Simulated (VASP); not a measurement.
# Si3N4 (P6_3/m) in VASP: single point with PBE

Aim: the single point of Si3N4 with PBE.

Everything below comes from runs of VASP 6.6.1. Logs are shortened: lines on timing, memory, paths and dates and some standing lists are left out, and cuts for length are marked.

## Step 1: The cell of the first run

It takes space group P6_3/m (No. 176, hexagonal). The conventional cell has a = 7.664 Å, b = 7.664 Å, c = 2.926 Å, α = 90.00°, β = 90.00°, γ = 120.00°. Si (site symmetry m) has 4 N at 1.74 to 1.75 Å within 2.3 Å. Within 2.3 Å of N (site symmetry -6) lie 3 Si at 1.74 Å. Within 2.3 Å of N (site symmetry m) lie 3 Si at 1.75 Å.

## Step 2: Single point, PBE

INCAR

```
ALGO = Normal ; EDIFF = 1E-6
ENCUT = 600 ; GGA = PE
GGA_COMPAT = F ; ISIF = 2
ISMEAR = 0 ; LASPH = T
LCHARG = F ; LREAL = F
LWAVE = F ; NBANDS = 84
NELM = 120 ; PREC = Accurate
SIGMA = 0.01
```

KPOINTS

```
k-points
0
Gamma
  1 1 1
```

POSCAR

```
Si3N4
1.0
    7.6639217127      0.0000000000      0.0000000000
   -3.8319608564      6.6371508959      0.0000000000
    0.0000000000      0.0000000000      5.8525451452
Si N
12 16
Direct
    0.2310829733      0.8249730151      0.3750000000
    0.4061099583      0.2310829733      0.1250000000
    0.8249730151      0.5938900417      0.1250000000
    0.1750269849      0.4061099583      0.3750000000
    0.5938900417      0.7689170267      0.3750000000
    0.7689170267      0.1750269849      0.1250000000
    0.2310829733      0.8249730151      0.8750000000
    0.4061099583      0.2310829733      0.6250000000
    0.8249730151      0.5938900417      0.6250000000
    0.1750269849      0.4061099583      0.8750000000
    0.5938900417      0.7689170267      0.8750000000
    0.7689170267      0.1750269849      0.6250000000
    0.3333333333      0.6666666667      0.3750000000
    0.6666666667      0.3333333333      0.1250000000
    0.9691646980      0.6699922986      0.3750000000
    0.2991723994      0.9691646980      0.1250000000
    0.6699922986      0.7008276006      0.1250000000
    0.3300077014      0.2991723994      0.3750000000
    0.0308353020      0.3300077014      0.1250000000
    0.7008276006      0.0308353020      0.3750000000
    0.3333333333      0.6666666667      0.8750000000
    0.6666666667      0.3333333333      0.6250000000
    0.9691646980      0.6699922986      0.8750000000
    0.2991723994      0.9691646980      0.6250000000
    0.6699922986      0.7008276006      0.6250000000
    0.3300077014      0.2991723994      0.8750000000
    0.0308353020      0.3300077014      0.6250000000
    0.7008276006      0.0308353020      0.8750000000
```

Potentials or basis: VASP PAW PBE potentials, release 64 (Si, N).

Run with:

```
$ cat potpaw_PBE.64/Si/POTCAR potpaw_PBE.64/N/POTCAR > POTCAR
$ mpirun -np 1 vasp_gam > vasp.out
```

OUTCAR:

```text
EDIFF = 1E-6
   ENCUT = 600
   GGA = PE
   ISIF = 2
   ISMEAR = 0
   LASPH = T
   LREAL = F
   NELM = 120
   PREC = Accurate

 ion  position               nearest neighbor table
   1  0.231  0.825  0.375-  13 1.74  15 1.75  16 1.75  24 1.75   7 2.93   7 2.93   5 3.02   4 3.02
                             8 3.07   2 3.07   9 3.07   3 3.07
   2  0.406  0.231  0.125-  14 1.74  16 1.75  18 1.75  26 1.75   8 2.93   8 2.93   6 3.02   3 3.02
                             1 3.07   7 3.07  10 3.07   4 3.07
   3  0.825  0.594  0.125-  14 1.74  17 1.75  15 1.75  23 1.75   9 2.93   9 2.93   2 3.02   6 3.02
                             1 3.07   7 3.07  11 3.07   5 3.07
   4  0.175  0.406  0.375-  13 1.74  18 1.75  19 1.75  27 1.75  10 2.93  10 2.93   5 3.02   1 3.02
                            12 3.07   6 3.07   8 3.07   2 3.07
   5  0.594  0.769  0.375-  13 1.74  20 1.75  17 1.75  25 1.75  11 2.93  11 2.93   1 3.02   4 3.02
                            12 3.07   6 3.07   9 3.07   3 3.07
   6  0.769  0.175  0.125-  14 1.74  19 1.75  20 1.75  28 1.75  12 2.93  12 2.93   2 3.02   3 3.02
                             5 3.07  11 3.07  10 3.07   4 3.07
   7  0.231  0.825  0.875-  21 1.74  23 1.75  16 1.75  24 1.75   1 2.93   1 2.93  11 3.02  10 3.02
                             8 3.07   2 3.07   9 3.07   3 3.07
   8  0.406  0.231  0.625-  22 1.74  24 1.75  18 1.75  26 1.75   2 2.93   2 2.93  12 3.02   9 3.02
                             7 3.07   1 3.07   4 3.07  10 3.07
   9  0.825  0.594  0.625-  22 1.74  25 1.75  23 1.75  15 1.75   3 2.93   3 2.93   8 3.02  12 3.02
[... 30 lines left out ...]
 A1 = (   7.6639217127,   0.0000000000,   0.0000000000)
 A2 = (  -3.8319608564,   6.6371508959,   0.0000000000)
 A3 = (   0.0000000000,   0.0000000000,   5.8525451452)

Analysis of symmetry for initial positions (statically):
=====================================================================
 Subroutine PRICEL returns following result:

  LATTYP: Found a hexagonal cell.
 ALAT       =     7.6639217127
 C/A-ratio  =     0.3818244343

  Lattice vectors:

 A1 = (   7.6639217127,   0.0000000000,   0.0000000000)
 A2 = (  -3.8319608564,   6.6371508959,   0.0000000000)
 A3 = (   0.0000000000,   0.0000000000,   2.9262725726)

   2 primitive cells build up your supercell.

 Routine SETGRP: Setting up the symmetry group for a
 hexagonal supercell.

 Subroutine GETGRP returns: Found 12 space group operations
 (whereof  6 operations were pure point group operations)
 out of a pool of 24 trial point group operations.

The static configuration has the point symmetry S_6 .
 The point group associated with its full space group is C_6h.

Analysis of symmetry for dynamics (positions and initial velocities):
=====================================================================
 Subroutine PRICEL returns following result:

  LATTYP: Found a hexagonal cell.
 ALAT       =     7.6639217127
 C/A-ratio  =     0.3818244343

  Lattice vectors:

 A1 = (   7.6639217127,   0.0000000000,   0.0000000000)
 A2 = (  -3.8319608564,   6.6371508959,   0.0000000000)
 A3 = (   0.0000000000,   0.0000000000,   2.9262725726)

   2 primitive cells build up your supercell.

 Routine SETGRP: Setting up the symmetry group for a
 hexagonal supercell.

 Subroutine GETGRP returns: Found 12 space group operations
 (whereof  6 operations were pure point group operations)
 out of a pool of 24 trial point group operations.

The dynamic configuration has the point symmetry S_6 .
 The point group associated with its full space group is C_6h.

 Subroutine INISYM returns: Found 12 space group operations
 (whereof  6 operations are pure point group operations),
 and found     2 'primitive' translations

----------------------------------------------------------------------------------------

                                     Primitive cell

  volume of cell :     148.8496

  direct lattice vectors                    reciprocal lattice vectors
     7.663921713  0.000000000  0.000000000     0.130481500  0.075333529  0.000000000
    -3.831960856  6.637150896  0.000000000     0.000000000  0.150667058  0.000000000
     0.000000000  0.000000000  2.926272573     0.000000000  0.000000000  0.341731666

  length of vectors
     7.663921713  7.663921713  2.926272573     0.150667058  0.150667058  0.341731666

  position of ions in fractional coordinates (direct lattice)
     0.231082973  0.824973015  0.750000000
     0.406109958  0.231082973  0.250000000
     0.824973015  0.593890042  0.250000000
     0.175026985  0.406109958  0.750000000
     0.593890042  0.768917027  0.750000000
     0.768917027  0.175026985  0.250000000
     0.333333333  0.666666667  0.750000000
     0.666666667  0.333333333  0.250000000
     0.969164698  0.669992299  0.750000000
     0.299172399  0.969164698  0.250000000
     0.669992299  0.700827601  0.250000000
     0.330007701  0.299172399  0.750000000
     0.030835302  0.330007701  0.250000000
     0.700827601  0.030835302  0.750000000

  ion indices of the primitive-cell ions
   primitive index   ion index
                 1           1
                 2           2
                 3           3
                 4           4
                 5           5
                 6           6
                 7          13
                 8          14
                 9          15
                10          16
                11          17
                12          18
                13          19
                14          20

----------------------------------------------------------------------------------------

 KPOINTS: k-points

Automatic generation of k-mesh.
 Grid dimensions read from file:
 generate k-points for:    1    1    1

 Generating k-lattice:

  Cartesian coordinates                     Fractional coordinates (reciprocal lattice)
     0.130481500  0.075333529  0.000000000     1.000000000  0.000000000  0.000000000
     0.000000000  0.150667058  0.000000000     0.000000000  1.000000000  0.000000000
     0.000000000  0.000000000  0.170865833     0.000000000  0.000000000  1.000000000

  Length of vectors
     0.150667058  0.150667058  0.170865833

  Shift w.r.t. Gamma in fractional coordinates (k-lattice)
     0.000000000  0.000000000  0.000000000

 Subroutine IBZKPT returns following result:
 ===========================================

 Found      1 irreducible k-points:

 Following reciprocal coordinates:
            Coordinates               Weight
  0.000000  0.000000  0.000000      1.000000
   k-points           NKPTS =      1   k-points in BZ     NKDIM =      1   number of bands    NBANDS=     84
   number of dos      NEDOS =    301   number of ions     NIONS =     28
   total plane-waves  NPLWV = 196608
   dimension x,y,z NGX =    64 NGY =   64 NGZ =   48
   dimension x,y,z NGXF=   128 NGYF=  128 NGZF=   96
   ions per type =              12  16
   NGX,Y,Z   is equivalent  to a cutoff of  13.88, 13.88, 13.63 a.u.
   NGXF,Y,Z  is equivalent  to a cutoff of  27.77, 27.77, 27.27 a.u.
 SYSTEM =  unknown system
   PREC   = accura    normal or accurate (medium, high low for compatibility)
   ISTART =      0    job   : 0-new  1-cont  2-samecut
   ICHARG =      2    charge: 1-file 2-atom 10-const
   ISPIN  =      1    spin polarized calculation?
   LNONCOLLINEAR =      F non collinear calculations
   LSORBIT =      F    spin-orbit coupling
   LASPH  =      T    aspherical Exc in radial PAW
   ENCUT  =  600.0 eV  44.10 Ry    6.64 a.u.  15.31 15.31 11.69*2*pi/ulx,y,z
   NELM   =    120;   NELMIN=  2; NELMDL= -5     # of ELM steps
   EDIFF  = 0.1E-05   stopping-criterion for ELM
   LREAL  =      F    real-space projection
   EDIFFG = 0.1E-04   stopping-criterion for IOM
   NSW    =      0    number of steps for IOM
   IBRION =     -1    ionic relax: 0-MD 1-quasi-New 2-CG
   NFREE  =      0    steps in history (QN), initial steepest desc. (CG)
   ISIF   =      2    stress and relaxation
   ISYM   =      2    0-nonsym 1-usesym 2-fastsym
   POTIM  = 0.5000    time-step for ionic-motion
   TEBEG  =    0.0;   TEEND  =   0.0 temperature during run
   PSTRESS=    0.0 pullay stress
   NELECT =     128.0000    total number of electrons
   NUPDOWN=      -1.0000    fix difference up-down
   EMIN   =  10.00;   EMAX   =-10.00  energy-range for DOS
   EFERMI =   0.00;   METHOD = LEGACY
   ISMEAR =     0;   SIGMA  =   0.01  broadening in eV -4-tet -1-fermi 0-gaus
   EFERMI_NEDOS =   21; number of points for ismear=-14 and -15
   IALGO  =     38    algorithm
   IMIX   =      4    mixing-type and parameters
     AMIX     =   0.40;   BMIX     =  1.00
     AMIX_MAG =   1.60;   BMIX_MAG =  1.00
  volume/ion in A,a.u.               =      10.63        71.75
  Fermi-wavevector in a.u.,A,eV,Ry     =   1.235622  2.334987 20.772856  1.526762
  Thomas-Fermi vector in A             =   2.370264
   LORBIT       =      0    0 simple, 1 ext, 2 COOP (PROOUT), +10 PAW based schemes
   GGA     = PE    functional components
   LHFCALC =     F    Hartree Fock is set to
   AEXX    =    0.0000 exact exchange contribution
   IVDW    =     0    specifies the selected vdW correction
   LEPSILON=     F    determine dielectric tensor
   LRPA    =     F    only Hartree local field effects (RPA)
 non-spin polarized calculation
 Gauss-broadening in eV      SIGMA  =   0.01
  energy-cutoff  :      600.00
  volume of cell :      297.70
 maximum number of plane-waves:      4974
 NGX is ok and might be reduce to    64

 number of electron     127.9999987 magnetization

 Free energy of the ion-electron system (eV)
  ---------------------------------------------------
  ext. energy  EPLUGINS =         0.00000000
  ---------------------------------------------------
  free energy    TOTEN  =      -224.66952202 eV

  energy without entropy =     -224.66952202  energy(sigma->0) =     -224.66952202

 E-fermi :   6.5320     XC(G=0): -10.6799

 val. band max:        6.4651918035   @ k =   0.0000   0.0000   0.0000
 cond. band min:      10.8171464918   @ k =   0.0000   0.0000   0.0000
 fundamental gap:      4.3519546883
 Fermi energy:         6.5319732495

 k-point     1 :       0.0000    0.0000    0.0000
  band No.  band energies     occupation
      1     -11.4560      2.00000
      2     -10.0359      2.00000
      3     -10.0359      2.00000
      4      -9.3830      2.00000
      5      -9.2642      2.00000
      6      -9.2642      2.00000
[... 68 lines left out ...]
     75      12.4104      0.00000
     76      13.7702      0.00000
 [bands above 76 left out]

------------------------ aborting loop because EDIFF is reached ----------------------------------------

  FORCE on cell =-STRESS in cart. coord.  units (eV):
  Direction    XX          YY          ZZ          XY          YZ          ZX
  --------------------------------------------------------------------------------------
  -------------------------------------------------------------------------------------
  Total       -8.6870596     -8.6870596     16.9711299     -0.0000002      0.0000000      0.0000000
  in kB      -46.7526097    -46.7526098     91.3363847     -0.0000009      0.0000000      0.0000000
  external PRESSURE =      -0.7229449 kB  Pullay stress =       0.0000000 kB

 VOLUME and BASIS-vectors are now :
 -----------------------------------------------------------------------------
  energy-cutoff  :      600.00
  volume of cell :      297.70
      direct lattice vectors                 reciprocal lattice vectors
     7.663921713  0.000000000  0.000000000     0.130481500  0.075333529  0.000000000
    -3.831960856  6.637150896  0.000000000     0.000000000  0.150667058  0.000000000
     0.000000000  0.000000000  5.852545145     0.000000000  0.000000000  0.170865833

 POSITION                                       TOTAL-FORCE (eV/Angst)
 -----------------------------------------------------------------------------------
     -1.39026      5.47547      2.19470        -0.047099      0.288871     -0.000000
      2.22689      1.53373      0.73157        -0.273719      0.103647     -0.000000
      4.04677      3.94174      0.73157         0.226620      0.185224     -0.000000
     -0.21480      2.69541      2.19470        -0.226620     -0.185224     -0.000000
      1.60507      5.10342      2.19470         0.273719     -0.103647     -0.000000
      5.22222      1.16168      0.73157         0.047099     -0.288871     -0.000000
[... 20 lines left out ...]
     -1.02826      2.19031      3.65784         0.431131      0.185769     -0.000000
      5.25293      0.20466      5.12098         0.054684      0.466255      0.000000
 -----------------------------------------------------------------------------------
    total drift:                                0.000001     -0.000000      0.000000

  FREE ENERGIE OF THE ION-ELECTRON SYSTEM (eV)
  ---------------------------------------------------
  free  energy   TOTEN  =      -224.6695220219 eV

  energy  without entropy=     -224.6695220219  energy(sigma->0) =     -224.66952202
```

Wall time 61 s (1 thread of Intel Xeon 8259CL, shared host); peak memory 0.44 GiB.

Results:

- Free energy: -224.6695 eV
- Pressure: -0.1 GPa
- Largest force: 0.469 eV/Å

Forces on the atoms (eV/Å):
```
Si  -0.047  0.289  0.000
Si  -0.274  0.104  0.000
Si   0.227  0.185  0.000
Si  -0.227 -0.185  0.000
Si   0.274 -0.104  0.000
Si   0.047 -0.289  0.000
Si  -0.047  0.289  0.000
Si  -0.274  0.104  0.000
Si   0.227  0.185  0.000
Si  -0.227 -0.185  0.000
Si   0.274 -0.104  0.000
Si   0.047 -0.289  0.000
N    0.000  0.000  0.000
N    0.000  0.000  0.000
N   -0.431 -0.186  0.000
N   -0.055 -0.466  0.000
N   -0.376  0.280  0.000
N    0.376 -0.280  0.000
N    0.431  0.186  0.000
N    0.055  0.466  0.000
N    0.000  0.000  0.000
N    0.000  0.000  0.000
N   -0.431 -0.186  0.000
N   -0.055 -0.466  0.000
N   -0.376  0.280  0.000
N    0.376 -0.280  0.000
N    0.431  0.186  0.000
N    0.055  0.466  0.000
```

Caveat: the k points lie up to 1.07 Å⁻¹ apart, too coarse for converged energies, forces and pressures.
